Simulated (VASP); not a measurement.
Write the native input for VASP 6.6.1 that does the following.

* Task: density of states
* Functional: PBE
* Potentials or basis: VASP PAW PBE potentials, release 64 (Cs_sv, Hg, F)
* Cutoff: 520 eV
* k mesh: 2 × 4 × 4, shifted
* Occupations: fermi-dirac, width 0.1 eV
* Spin: no spin polarisation
* Dipole correction: no
* k mesh for the DOS: 3 × 6 × 6
* Occupations for the DOS: tetrahedron
* Further INCAR settings: ALGO = Normal; EDIFF = 1e-07

Cs2Hg2F5 (a cell with a defect):

```
Cs Hg F
1.0
     8.99419   -0.16871    0.02519
    -0.08435    4.67314    0.00198
     0.01260    0.00198    4.62502
Cs Hg F
2 2 5
Direct
  0.00185 0.99358 0.01126
  0.49066 0.00451 0.01159
  0.24610 0.50061 0.49458
  0.74209 0.50120 0.50708
  0.00584 0.49405 0.49520
  0.50145 0.48201 0.50014
  0.25412 0.98932 0.49925
  0.75502 0.99812 0.51555
  0.75329 0.51533 0.99041
```

The input as run:

POSCAR

```
Cs2Hg2F5
1.0
    8.9941910000     -0.1687080000      0.0251920000
   -0.0843540000      4.6731410000      0.0019750000
    0.0125960000      0.0019750000      4.6250160000
Cs Hg F
2 2 5
Direct
    0.0018490000      0.9935780000      0.0112620000
    0.4906560000      0.0045100000      0.0115930000
    0.2461040000      0.5006080000      0.4945790000
    0.7420870000      0.5012030000      0.5070760000
    0.0058380000      0.4940500000      0.4951990000
    0.5014460000      0.4820050000      0.5001370000
    0.2541170000      0.9893160000      0.4992490000
    0.7550240000      0.9981160000      0.5155460000
    0.7532870000      0.5153330000      0.9904060000
```

INCAR.step1

```
PREC = Accurate ; ENCUT = 520
EDIFF = 1E-7 ; ISMEAR = -1
SIGMA = 0.1 ; LREAL = False
LASPH = True ; NELM = 100
ALGO = Normal ; ISIF = 2
LWAVE = False ; LCHARG = True
GGA = PE ; NBANDS = 48
```

KPOINTS.step1

```
Automatic mesh
0
Gamma
  2 4 4
  0.5 0.5 0
```

INCAR.step2

```
PREC = Accurate ; ENCUT = 520
EDIFF = 1E-7 ; ISMEAR = -5
SIGMA = 0.1 ; LREAL = False
LASPH = True ; NELM = 100
ALGO = Normal ; ISIF = 2
LWAVE = False ; LCHARG = False
GGA = PE ; LORBIT = 11
NEDOS = 2001 ; ICHARG = 11
```

KPOINTS.step2

```
Automatic mesh
0
Gamma
  3 6 6
```

Potentials or basis: VASP PAW PBE potentials, release 64 (Cs_sv, Hg, F).

Command:

```sh
$ cat potpaw_PBE.64/Cs_sv/POTCAR potpaw_PBE.64/Hg/POTCAR potpaw_PBE.64/F/POTCAR > POTCAR
$ cp INCAR.step1 INCAR
$ cp KPOINTS.step1 KPOINTS
$ mpirun -np 1 vasp_std > vasp.out
$ cp INCAR.step2 INCAR
$ cp KPOINTS.step2 KPOINTS
$ mpirun -np 1 vasp_std > vasp.out
```

Results of the run:

```yaml
Valence_electrons_inside_the_program's_atomic_spheres: Cs 6.57; Hg 10.41, 10.30; F 6.04, 6.05
```

Caveat: spin-orbit coupling is left out, which moves the levels of the heavy elements; an odd number of electrons without spin polarisation forces a metal; a magnetic or distorted state may lie lower.

Wall time 11 min on 1 thread of Intel(R) Xeon(R) Platinum 8375C CPU @ 2.90GHz (Ice Lake), on a shared host, peak memory 0.54 GiB.
